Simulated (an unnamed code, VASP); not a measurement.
**One calculation of AlN, two programs**

The input POSCAR:

```
AlN
1.0
    3.1110021516      0.0000000000      0.0000000000
   -1.5555010758      2.6942068945      0.0000000000
    0.0000000000      0.0000000000      4.9780000000
Al N
2 2
Direct
    0.3333333333      0.6666666667      0.0000000000
    0.6666666667      0.3333333333      0.5000000000
    0.3510152857      0.6755076428      0.3819498632
    0.6843486190      0.3421743095      0.8819498632
```

INCAR.step1

```
SYSTEM = AlN
PREC = Accurate ; ENCUT = 520
ISMEAR = 0 ; SIGMA = 0.05
LREAL = .FALSE. ; LASPH = .TRUE.
NELM = 60 ; NBANDS = 16
GGA = PE ; ALGO = Normal
EDIFF = 1E-4 ; LWAVE = .TRUE.
LCHARG = .FALSE.
```

INCAR.step2

```
SYSTEM = AlN
PREC = Accurate ; ENCUT = 520
EDIFF = 1E-7 ; ISMEAR = 0
SIGMA = 0.05 ; LREAL = .FALSE.
LASPH = .TRUE. ; NELM = 60
ALGO = Normal ; ISIF = 2
LWAVE = .FALSE. ; LCHARG = .TRUE.
METAGGA = R2SCAN ; LMIXTAU = .TRUE.
LELF = .TRUE. ; LVHAR = .TRUE.
NBANDS = 16 ; ISTART = 1
```

KPOINTS

```
Automatic mesh
0
G
  12 12 6
  0 0 0
```

Input for the unnamed code:

```yaml
crystal:
  lattice:
    - [3.1110021516, 0.0, 0.0]
    - [-1.5555010758, 2.6942068945, 0.0]
    - [0.0, 0.0, 4.978]
  atoms:
    - { symbol: Al, position: [0.3333333333, 0.6666666667, 0.0] }
    - { symbol: Al, position: [0.6666666667, 0.3333333333, 0.5] }
    - { symbol: "N", position: [0.3510152857, 0.6755076428, 0.3819498632] }
    - { symbol: "N", position: [0.684348619, 0.3421743095, 0.8819498632] }
basis:
  ecutwfc: 500
kpoints:
  mp_grid: { grid: [12, 12, 6] }
hamiltonian:
  xc: r2scan
scf:
  occupations: { method: gaussian, width: 0.05 }
output:
  forces: true
  stress: true
  eigenvalues: true
```

Change from the starting cell: all N atoms moved -0.050 Å, as atom 3 towards its neighbour atom 2 (Al) at 1.885 Å.

Alike in both runs: task single point; functional r2SCAN; k mesh 12 × 12 × 6; occupations gaussian, width 0.05 eV; no spin polarisation.

```csv
,VASP,unnamed code
version,VASP 6.6.1,unnamed code
potentials or method,"VASP PAW PBE potentials, release 64 (Al, N)","scalar-relativistic, plane waves, PAW"
plane-wave cutoff (eV),520,500
valence electrons in the cell,16,16
```

|  | VASP | unnamed code | unnamed code less VASP |
| --- | --- | --- | --- |
| gap on the k mesh at the Fermi level (eV) | 4.86 | 4.82 | -0.040 |
| least direct gap on the mesh (eV) | 4.86 | 4.82 | -0.040 |
| pressure (GPa) | -0.7 | -0.3 | +0.38 |
| traceless stress, the component that is largest in VASP (GPa) | 1.64 | 1.61 | -0.030 |
| rms of the force components (eV/Å) | 0.432 | 0.428 | -0.0043 |

VASP's potentials were made for PBE, not for r2SCAN. Atom by atom the forces differ by 0.004 eV/Å (rms over components).

Cost of the runs:

|  | unnamed code | VASP |
| --- | --- | --- |
| wall time | 8.4 s | not given |
| run on | 1 thread | 1 core |
| processor | AMD EPYC 9R45 (Zen 5) | AMD EPYC 7R13 |
| launch command | `dft run input.yaml --threads 1 --pin off --max-ram 2560MiB --backend cpu --events-out ev --progress --plain --runs-dir out` | `mpirun -np 1 vasp_std > vasp.out` |

Each run was timed once on a host shared with other jobs, which can slow it. A time includes anything else that the run computed. The unnamed code was a development build.
